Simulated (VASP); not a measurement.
# Ge (Cmce) in VASP: notebook

The runs below take Ge through single point, with r2SCAN.

Program: VASP 6.6.1. These are calculated values, not measurements. Logs are shortened: lines on timing, memory, paths and dates and some standing lists are left out, and cuts for length are marked.

**1. The cell of the first run**

It takes space group Cmce (No. 64, orthorhombic). Conventional cell: a = 3.643 Å, b = 7.214 Å, c = 6.332 Å, α = 90.00°, β = 90.00°, γ = 90.00°. Ge (site symmetry m) has 5 Ge at 2.50 to 2.68 Å within 3.3 Å.

**2. Single point, r2SCAN**

File POSCAR:

```
Ge
1.0
    1.8214394448     -3.6067634492      0.0000000000
    1.8214394448      3.6067634492      0.0000000000
    0.0000000000      0.0000000000      6.3315456716
Ge
4
Direct
    0.1522400522      0.8477599478      0.9050537499
    0.6522400522      0.3477599478      0.5949462501
    0.8477599478      0.1522400522      0.0949462501
    0.3477599478      0.6522400522      0.4050537499
```

File INCAR.step1:

```
SYSTEM = Ge
PREC = Accurate
ENCUT = 520
ISMEAR = 0
SIGMA = 0.1
LREAL = .False.
LASPH = .True.
NELM = 100
NBANDS = 36
GGA = PE
ALGO = Normal
EDIFF = 1E-4
LWAVE = .True.
LCHARG = .False.
```

File INCAR.step2:

```
SYSTEM = Ge
PREC = Accurate
ENCUT = 520
EDIFF = 1E-6
ISMEAR = 0
SIGMA = 0.1
LREAL = .False.
LASPH = .True.
NELM = 100
ALGO = Normal
ISIF = 2
LWAVE = .False.
LCHARG = .False.
METAGGA = R2SCAN
LMIXTAU = .True.
NBANDS = 36
ISTART = 1
```

File KPOINTS:

```
Automatic mesh
0
Gamma
  6 6 4
  0 0 0
```

Potentials or basis: VASP PAW PBE potentials, release 64 (Ge_d).

On the command line:

```bash
$ cat potpaw_PBE.64/Ge_d/POTCAR > POTCAR
$ cp INCAR.step1 INCAR
$ mpirun -np 1 vasp_std > vasp.out
$ cp INCAR.step2 INCAR
$ mpirun -np 1 vasp_std > vasp.out
```

OUTCAR:

```text
SYSTEM = Ge
   PREC = Accurate
   ENCUT = 520
   EDIFF = 1E-6
   ISMEAR = 0
   LREAL = .False.
   LASPH = .True.
   NELM = 100
   ISIF = 2
   METAGGA = R2SCAN
   ISTART = 1

 ion  position               nearest neighbor table
   1  0.152  0.848  0.905-   3 2.50   3 2.60   3 2.60   2 2.68   2 2.68
   2  0.652  0.348  0.595-   4 2.50   4 2.60   4 2.60   1 2.68   1 2.68
   3  0.848  0.152  0.095-   1 2.50   1 2.60   1 2.60   4 2.68   4 2.68
   4  0.348  0.652  0.405-   2 2.50   2 2.60   2 2.60   3 2.68   3 2.68

  LATTYP: Found a base centered orthorhombic cell.
 ALAT       =     3.6428788896
 B/A-ratio  =     1.9801720334
 C/A-ratio  =     1.7380609851

  Lattice vectors:

 A1 = (   1.8214394448,  -3.6067634492,   0.0000000000)
 A2 = (   1.8214394448,   3.6067634492,   0.0000000000)
 A3 = (   0.0000000000,   0.0000000000,   6.3315456716)

Analysis of symmetry for initial positions (statically):
=====================================================================
 Subroutine PRICEL returns:
 Original cell was already a primitive cell.

 Routine SETGRP: Setting up the symmetry group for a
 base centered orthorhombic supercell.

 Subroutine GETGRP returns: Found  8 space group operations
 (whereof  4 operations were pure point group operations)
 out of a pool of  8 trial point group operations.

The static configuration has the point symmetry C_2h.
 The point group associated with its full space group is D_2h.

Analysis of symmetry for dynamics (positions and initial velocities):
=====================================================================
 Subroutine PRICEL returns:
 Original cell was already a primitive cell.

 Routine SETGRP: Setting up the symmetry group for a
 base centered orthorhombic supercell.

 Subroutine GETGRP returns: Found  8 space group operations
 (whereof  4 operations were pure point group operations)
 out of a pool of  8 trial point group operations.

The dynamic configuration has the point symmetry C_2h.
 The point group associated with its full space group is D_2h.

 Subroutine INISYM returns: Found  8 space group operations
 (whereof  4 operations are pure point group operations),
 and found     1 'primitive' translations

----------------------------------------------------------------------------------------

                                     Primitive cell

  volume of cell :      83.1902
[... 85 lines left out ...]
   ISTART =      1    job   : 0-new  1-cont  2-samecut
   ICHARG =      0    charge: 1-file 2-atom 10-const
   ISPIN  =      1    spin polarized calculation?
   LNONCOLLINEAR =      F non collinear calculations
   LSORBIT =      F    spin-orbit coupling
   LASPH  =      T    aspherical Exc in radial PAW
   ENCUT  =  520.0 eV  38.22 Ry    6.18 a.u.   7.51  7.51 11.77*2*pi/ulx,y,z
   NELM   =    100;   NELMIN=  2; NELMDL=  0     # of ELM steps
   EDIFF  = 0.1E-05   stopping-criterion for ELM
   LREAL  =      F    real-space projection
   EDIFFG = 0.1E-04   stopping-criterion for IOM
   NSW    =      0    number of steps for IOM
   IBRION =     -1    ionic relax: 0-MD 1-quasi-New 2-CG
   NFREE  =      0    steps in history (QN), initial steepest desc. (CG)
   ISIF   =      2    stress and relaxation
   ISYM   =      2    0-nonsym 1-usesym 2-fastsym
   POTIM  = 0.5000    time-step for ionic-motion
   TEBEG  =    0.0;   TEEND  =   0.0 temperature during run
   PSTRESS=    0.0 pullay stress
   NELECT =      56.0000    total number of electrons
   NUPDOWN=      -1.0000    fix difference up-down
   EMIN   =  10.00;   EMAX   =-10.00  energy-range for DOS
   EFERMI =   0.00;   METHOD = LEGACY
   ISMEAR =     0;   SIGMA  =   0.10  broadening in eV -4-tet -1-fermi 0-gaus
   EFERMI_NEDOS =   21; number of points for ismear=-14 and -15
   IALGO  =     38    algorithm
   IMIX   =      4    mixing-type and parameters
     AMIX     =   0.40;   BMIX     =  1.00
     AMIX_MAG =   1.60;   BMIX_MAG =  1.00
  volume/ion in A,a.u.               =      20.80       140.35
  Fermi-wavevector in a.u.,A,eV,Ry     =   1.434763  2.711309 28.008198  2.058544
  Thomas-Fermi vector in A             =   2.554136
   LORBIT       =      0    0 simple, 1 ext, 2 COOP (PROOUT), +10 PAW based schemes
   METAGGA = R2SCAN    functional components
   LHFCALC =     F    Hartree Fock is set to
   AEXX    =    0.0000 exact exchange contribution
   IVDW    =     0    specifies the selected vdW correction
   LEPSILON=     F    determine dielectric tensor
   LRPA    =     F    only Hartree local field effects (RPA)
 non-spin polarized calculation
 Gauss-broadening in eV      SIGMA  =   0.10
  energy-cutoff  :      520.00
  volume of cell :       83.19
 maximum number of plane-waves:      2266
   NGX = 15   NGY = 15   NGZ = 23

 number of electron      56.0000014 magnetization

 Free energy of the ion-electron system (eV)
  ---------------------------------------------------
  ext. energy  EPLUGINS =         0.00000000
  ---------------------------------------------------
  free energy    TOTEN  =       -54.27306940 eV

  energy without entropy =      -54.27028433  energy(sigma->0) =      -54.27167686

 E-fermi :   5.4498     XC(G=0): -11.5142

 val. band max:        5.3450890071   @ k =   0.5000   0.5000   0.5000
 cond. band min:       5.4834232163   @ k =   0.3333   0.1667   0.0000
 fundamental gap:      0.1383342092
 Fermi energy:         5.4498428213

 k-point     1 :       0.0000    0.0000    0.0000
  band No.  band energies     occupation
      1     -20.0015      2.00000
      2     -19.9623      2.00000
      3     -19.9386      2.00000
      4     -19.9354      2.00000
      5     -19.9060      2.00000
      6     -19.8969      2.00000
[... 925 lines left out ...]
     35      13.3157      0.00000
     36      13.9368      0.00000

 [... further k-points ...]
[... 5 lines left out ...]
  --------------------------------------------------------------------------------------
  -------------------------------------------------------------------------------------
  Total        0.0046772      0.0473574     -0.0473176      0.0000000     -0.0000000      0.0000000
  in kB        0.0900782      0.9120651     -0.9112992      0.0000000     -0.0000000      0.0000000
  external PRESSURE =       0.0302814 kB  Pullay stress =       0.0000000 kB

 VOLUME and BASIS-vectors are now :
 -----------------------------------------------------------------------------
  energy-cutoff  :      520.00
  volume of cell :       83.19
      direct lattice vectors                 reciprocal lattice vectors
     1.821439445 -3.606763449  0.000000000     0.274508165 -0.138628443  0.000000000
     1.821439445  3.606763449  0.000000000     0.274508165  0.138628443  0.000000000
     0.000000000  0.000000000  6.331545672     0.000000000  0.000000000  0.157939317

 POSITION                                       TOTAL-FORCE (eV/Angst)
 -----------------------------------------------------------------------------------
      1.82144      2.50858      5.73039         0.000000      0.015092     -0.015677
      1.82144     -1.09819      3.76693         0.000000      0.015092      0.015677
      1.82144     -2.50858      0.60116         0.000000     -0.015092      0.015677
      1.82144      1.09819      2.56462         0.000000     -0.015092     -0.015677
 -----------------------------------------------------------------------------------
    total drift:                                0.000000     -0.000000     -0.000000

  FREE ENERGIE OF THE ION-ELECTRON SYSTEM (eV)
  ---------------------------------------------------
  free  energy   TOTEN  =       -54.2730693989 eV

  energy  without entropy=      -54.2702843265  energy(sigma->0) =      -54.27167686
```

OSZICAR.step1:

```text
N       E                     dE             d eps       ncg     rms          rms(c)
DAV:   1     0.484963208071E+03    0.48496E+03   -0.27679E+04  3224   0.439E+03
DAV:   2     0.657035058941E+02   -0.41926E+03   -0.40858E+03  2808   0.810E+02
DAV:   3    -0.128956027936E+02   -0.78599E+02   -0.77511E+02  3064   0.203E+02
DAV:   4    -0.171359263508E+02   -0.42403E+01   -0.42180E+01  3324   0.546E+01
DAV:   5    -0.172190394555E+02   -0.83113E-01   -0.83085E-01  3124   0.855E+00    0.342E+00
DAV:   6    -0.171779278961E+02    0.41112E-01   -0.47071E-02  3648   0.225E+00    0.197E+00
DAV:   7    -0.171553818888E+02    0.22546E-01   -0.39828E-02  3332   0.197E+00    0.158E-01
DAV:   8    -0.171559714290E+02   -0.58954E-03   -0.78753E-03  3068   0.106E+00    0.704E-02
DAV:   9    -0.171560825198E+02   -0.11109E-03   -0.27717E-04  2496   0.127E-01    0.327E-02
DAV:  10    -0.171561039599E+02   -0.21440E-04   -0.90976E-05  1652   0.130E-01
   1 F= -.17156104E+02 E0= -.17154166E+02  d E =-.387526E-02
```

Run time: 7.1 min. Hardware: 1 thread of Intel Xeon Platinum 8488C (Sapphire Rapids), shared host; peak memory 0.25 GiB.

What came out:

* Free energy: -54.2731 eV
* Pressure: 0.0 GPa
* Largest force: 0.022 eV/Å
* Band gap on the k mesh: zero (bands 28 and 29 overlap by 3.38 eV)

Forces in eV/Å, atoms in the order of the input:
```
Ge   0.000  0.015 -0.016
Ge   0.000  0.015  0.016
Ge   0.000 -0.015  0.016
Ge   0.000 -0.015 -0.016
```

Caveat: the PAW data sets were made with another functional, which shifts forces and pressure a little.

**3. Single point, r2SCAN**

This run uses another cell than the first one, of 23.89 Å³/atom.

File POSCAR:

```
Ge
1.0
    1.7853927867     -5.6636327071      0.0000000000
    1.7853927867      5.6636327071      0.0000000000
    0.0000000000      0.0000000000      4.7250878585
Ge
4
Direct
    0.0980000000      0.9020000000      0.9100000000
    0.5980000000      0.4020000000      0.5900000000
    0.9020000000      0.0980000000      0.0900000000
    0.4020000000      0.5980000000      0.4100000000
```

File INCAR.step1:

```
PREC     = Accurate       # precision mode
ENCUT    = 520            # plane-wave cutoff, eV
ISMEAR   = 0              # smearing method
SIGMA    = 0.1            # smearing width, eV
LREAL    = False          # projectors in reciprocal space
LASPH    = True           # aspherical terms in the spheres
NELM     = 60             # most SCF steps
NBANDS   = 36             # bands
GGA      = PE             # functional
ALGO     = Normal         # electronic algorithm
EDIFF    = 1E-4           # SCF threshold, eV
LWAVE    = True           # write WAVECAR
LCHARG   = False          # write CHGCAR
```

File INCAR.step2:

```
PREC     = Accurate       # precision mode
ENCUT    = 520            # plane-wave cutoff, eV
EDIFF    = 1E-6           # SCF threshold, eV
ISMEAR   = 0              # smearing method
SIGMA    = 0.1            # smearing width, eV
LREAL    = False          # projectors in reciprocal space
LASPH    = True           # aspherical terms in the spheres
NELM     = 60             # most SCF steps
ALGO     = Normal         # electronic algorithm
ISIF     = 2              # what is computed and relaxed
LWAVE    = False          # write WAVECAR
LCHARG   = False          # write CHGCAR
METAGGA  = R2SCAN         # meta-GGA
LMIXTAU  = True         
NBANDS   = 36             # bands
ISTART   = 1
```

File KPOINTS:

```
regular mesh
0
Gamma
  6 6 4
```

Potentials or basis: VASP PAW PBE potentials, release 64 (Ge_d).

On the command line:

```bash
$ cat potpaw_PBE.64/Ge_d/POTCAR > POTCAR
$ cp INCAR.step1 INCAR
$ mpirun -np 1 vasp_std > vasp.out
$ cp INCAR.step2 INCAR
$ mpirun -np 1 vasp_std > vasp.out
```

OUTCAR:

```text
PREC = Accurate
   ENCUT = 520
   EDIFF = 1E-6
   ISMEAR = 0
   LREAL = False
   LASPH = True
   NELM = 60
   ISIF = 2
   METAGGA = R2SCAN
   ISTART = 1

 ion  position               nearest neighbor table
   1  0.098  0.902  0.910-   2 2.34   2 2.34   3 2.38
   2  0.598  0.402  0.590-   1 2.34   1 2.34   4 2.38
   3  0.902  0.098  0.090-   4 2.34   4 2.34   1 2.38
   4  0.402  0.598  0.410-   3 2.34   3 2.34   2 2.38

  LATTYP: Found a base centered orthorhombic cell.
[... 1131 lines left out ...]
     35      10.4160      0.00000
     36      10.8122      0.00000

 [... further k-points ...]
[... 5 lines left out ...]
  --------------------------------------------------------------------------------------
  -------------------------------------------------------------------------------------
  Total        9.0894102      0.2019229      4.9049247      0.0000000      0.0000000      0.0000000
  in kB      152.3973952      3.3855358     82.2383125      0.0000000      0.0000000      0.0000000
  external PRESSURE =      79.3404145 kB  Pullay stress =       0.0000000 kB

 VOLUME and BASIS-vectors are now :
 -----------------------------------------------------------------------------
  energy-cutoff  :      520.00
  volume of cell :       95.56
      direct lattice vectors                 reciprocal lattice vectors
     1.785392787 -5.663632707  0.000000000     0.280050420 -0.088282561  0.000000000
     1.785392787  5.663632707  0.000000000     0.280050420  0.088282561  0.000000000
     0.000000000  0.000000000  4.725087859     0.000000000  0.000000000  0.211636276

 POSITION                                       TOTAL-FORCE (eV/Angst)
 -----------------------------------------------------------------------------------
      1.78539      4.55356      4.29983         0.000000     -0.477878      0.923626
      1.78539     -1.11007      2.78780         0.000000     -0.477878     -0.923626
      1.78539     -4.55356      0.42526         0.000000      0.477878     -0.923626
      1.78539      1.11007      1.93729         0.000000      0.477878      0.923626
 -----------------------------------------------------------------------------------
    total drift:                                0.000000      0.000000      0.000000

  FREE ENERGIE OF THE ION-ELECTRON SYSTEM (eV)
  ---------------------------------------------------
  free  energy   TOTEN  =       -52.1851622476 eV

  energy  without entropy=      -52.1715829692  energy(sigma->0) =      -52.17837261
```

OSZICAR.step1:

```text
N       E                     dE             d eps       ncg     rms          rms(c)
DAV:   1     0.508688136245E+03    0.50869E+03   -0.28292E+04  3180   0.421E+03
DAV:   2     0.729877489641E+02   -0.43570E+03   -0.42503E+03  2808   0.824E+02
DAV:   3    -0.103600054864E+02   -0.83348E+02   -0.82215E+02  3056   0.208E+02
DAV:   4    -0.153059802939E+02   -0.49460E+01   -0.49275E+01  3308   0.586E+01
DAV:   5    -0.154061781256E+02   -0.10020E+00   -0.10017E+00  3128   0.942E+00    0.433E+00
DAV:   6    -0.151398621284E+02    0.26632E+00   -0.27527E-01  3860   0.361E+00    0.245E+00
DAV:   7    -0.150805883104E+02    0.59274E-01   -0.27153E-01  3980   0.350E+00    0.469E-01
DAV:   8    -0.150813503947E+02   -0.76208E-03   -0.78041E-02  2992   0.214E+00    0.342E-01
DAV:   9    -0.150798066399E+02    0.15438E-02   -0.76859E-03  3452   0.813E-01    0.105E-01
DAV:  10    -0.150799183685E+02   -0.11173E-03   -0.15022E-03  3416   0.348E-01    0.686E-02
DAV:  11    -0.150799140146E+02    0.43539E-05   -0.46343E-04  2272   0.143E-01
   1 F= -.15079914E+02 E0= -.15071585E+02  d E =-.166584E-01
```

Run time: 8.3 min. Hardware: 1 thread of Intel Xeon Platinum 8488C (Sapphire Rapids), shared host; peak memory 0.34 GiB.

Results:

```yaml
Free_energy: -52.1852 eV
Pressure: 7.9 GPa
Largest_force: 1.040 eV/Å
Band_gap_on_the_k_mesh: zero (bands 28 and 29 overlap by 1.62 eV)
```

Forces in eV/Å, atoms in the order of the input:
```
Ge   0.000 -0.478  0.924
Ge   0.000 -0.478 -0.924
Ge   0.000  0.478 -0.924
Ge   0.000  0.478  0.924
```

Stress tensor (GPa, compression positive):
```
15.24  0.00  0.00
 0.00  0.34  0.00
 0.00  0.00  8.22
```

Levels at points of the mesh, in eV from the Fermi level:
| k point | band 24 | band 25 | band 26 | band 27 | band 28 | band 29 | band 30 | band 31 | band 32 | band 33 |
| --- | --- | --- | --- | --- | --- | --- | --- | --- | --- | --- |
| (0.00, 0.00, 0.00) | -4.33 | -2.30 | -1.94 | -1.06 | 0.09 | 0.72 | 1.52 | 3.49 | 4.01 | 4.92 |
| (0.50, 0.00, 0.00) | -7.20 | -2.37 | -2.37 | -0.68 | -0.68 | -0.05 | -0.05 | 3.70 | 3.70 | 4.13 |
| (0.50, 0.50, 0.00) | -3.09 | -3.00 | -2.79 | -1.27 | 1.06 | 1.11 | 2.74 | 3.33 | 3.60 | 5.37 |
| (0.00, 0.00, 0.50) | -5.91 | -2.16 | -2.16 | -0.01 | -0.01 | 1.66 | 1.66 | 4.42 | 4.42 | 5.87 |
| (0.50, 0.00, 0.50) | -7.56 | -2.91 | -2.91 | -2.74 | -2.74 | 0.72 | 0.72 | 4.40 | 4.40 | 7.35 |
| (0.50, 0.50, 0.50) | -6.76 | -0.08 | -0.08 | 0.33 | 0.33 | 1.19 | 1.19 | 4.29 | 4.29 | 5.37 |

Caveat: the stress differs along the axes, from 0 to 15 GPa; the PAW data sets were made with another functional, which shifts forces and pressure a little.

The gap in the log of VASP goes by the Fermi energy; the results here count the filled bands.